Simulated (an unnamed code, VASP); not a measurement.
## SiNi3: VASP beside the unnamed code

```
CELL_PARAMETERS angstrom
3.54200 0.00000 0.00000
0.00000 3.54200 0.00000
0.00000 0.00000 3.54200
ATOMIC_POSITIONS crystal
Ni 0.50000 0.50000 0.00000
Ni 0.50000 0.00000 0.50000
Ni 0.00000 0.50000 0.50000
Si 0.00000 0.00000 0.00000
```

Alike in both runs: task single point; functional PBEsol; k mesh 6 × 6 × 6; occupations fermi-dirac, width 0.05 eV; collinear spin; fixed moment 2.2 μB.

|  | VASP | unnamed code |
| --- | --- | --- |
| version | VASP 6.6.1 | unnamed code |
| potentials or method | VASP PAW PBE potentials, release 64 (Ni_sv_GW, Si) | unnamed-code PAW |
| plane-wave cutoff (eV) | 690 | 420 |
| valence electrons in the cell | 58 | 58 |

VASP gave:

| Property | Result |
| --- | --- |
| pressure (GPa) | -10.3 |
| net moment per atom (μB) | 0.55 |
| size of the moment on the site where the two differ most (μB) | 0.06 |

Problem. What did the unnamed code give for the same quantities?

Solution. Pressure (GPa): -9.6; net moment per atom (μB): 0.55; size of the moment on the site where the two differ most (μB): 0.06.

VASP's potentials were made for PBE, not for PBEsol. Site moments also hang on the region over which each program counts them. The functional is the same, so the differences come from potentials, cutoffs and numerics.

Run times:

|  | VASP | unnamed code |
| --- | --- | --- |
| wall time | not given | 3.1 s |
| run on | 1 core | 2 threads |
| processor | Intel Xeon Platinum 8259CL (Skylake/Cascade Lake) | Intel Xeon Platinum 8375C (Ice Lake) |
| launch command | `mpirun -np 1 vasp_std > vasp.out` | `dft run input.yaml --threads 2 --pin off --max-ram 5632MiB --backend cpu --events-out ev --progress --plain --runs-dir out` |

Each time is that of a single run on a host shared with other jobs, which can slow it. A time includes anything else that the run computed. The unnamed code was a development build. These times show the scale of the cost.
